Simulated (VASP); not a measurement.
A run of VASP 6.6.1 is set up as follows.

INCAR

```
SYSTEM = W32F
  ALGO = Normal
  EDIFF = 1E-6
  ENCUT = 520
  GGA = PE
  ISIF = 2
  ISMEAR = 1
  LASPH = .True.
  LCHARG = .False.
  LREAL = Auto
  LUSENCCL = .False.
  LWAVE = .False.
  NBANDS = 250
  NELM = 80
  PREC = Accurate
  SIGMA = 0.1
```

Contents of KPOINTS:

```
k-points
0
Gamma
  2 2 2
  0 0 0
```

POSCAR

```
W32F
1.0
    0.0000000000      6.3684112200      6.3684112200
    6.3684112200      0.0000000000      6.3684112200
    6.3684112200      6.3684112200      0.0000000000
W F
32 1
Direct
   -0.0051897559     -0.0016320397      0.0048358215
    0.1220718124      0.1230554173      0.1318824226
    0.2483269289      0.2496888070      0.2496354185
    0.3965722239      0.3607573256      0.3450852849
   -0.0060346292      0.0087657656      0.5024042716
    0.1225779826      0.1270349813      0.6270380260
    0.2479158373      0.2210512091      0.7818420997
    0.3733001714      0.3762707710      0.8760381212
   -0.0029897567      0.5003342105      0.0047492222
    0.1231851199      0.6263936737      0.1268533818
    0.2478769736      0.7570824706      0.2461355660
    0.3727860714      0.8764030474      0.3766143418
   -0.0130429706      0.5048832258      0.4981292650
    0.0988902064      0.6592585427      0.6421180038
    0.2476788865      0.7535022212      0.7535117998
    0.3739401269      0.8710581507      0.8801437763
    0.5008907072     -0.0016164157      0.0047843958
    0.6274352993      0.1220020148      0.1221081637
    0.7514791892      0.2496833896      0.2496519846
    0.8720910614      0.3778754884      0.3769713382
    0.4991175020     -0.0017487093      0.5026091107
    0.6223165187      0.1271096467      0.6269666581
    0.7478011918      0.2505105975      0.7527537614
    0.8734391213      0.3762673950      0.8760584559
    0.5018719567      0.5007464012     -0.0053297438
    0.6226349655      0.6263627398      0.1268510264
    0.7478367579      0.7529271956      0.2501127746
    0.8732778566      0.8763966878      0.3766145773
    0.5088243187      0.5048482877      0.4982218312
    0.6238800955      0.6261387436      0.6251639322
    0.7444322981      0.7534796096      0.7534785105
    0.8681541297      0.8811672655      0.8814838279
    0.2474307085      0.4502816167      0.5534403132
```

Potentials or basis: VASP PAW PBE potentials, release 64 (W_sv, F).

Run with:

```console
$ cat potpaw_PBE.64/W_sv/POTCAR potpaw_PBE.64/F/POTCAR > POTCAR
$ mpirun -np 1 vasp_std > vasp.out
```

(1) Predict the largest force.

(2) Estimate the pressure.

(3) Predict the band gap on the k mesh.

## Answers

(1) 0.178 eV/Å.

(2) 6.9 GPa.

(3) zero (an odd number of electrons rules out a gap without spin polarisation).

Caveat: the k points lie up to 0.43 Å⁻¹ apart, too coarse for converged energies and pressures of a metal; spin-orbit coupling is left out, which moves the levels of the heavy elements.

The PBE single point behind this (33 atoms in its input) took 8.2 min of wall time on one NVIDIA H100 GPU, with one MPI rank of AMD EPYC 7R13 (Zen 3). The host and GPU were shared, so the time is rough.
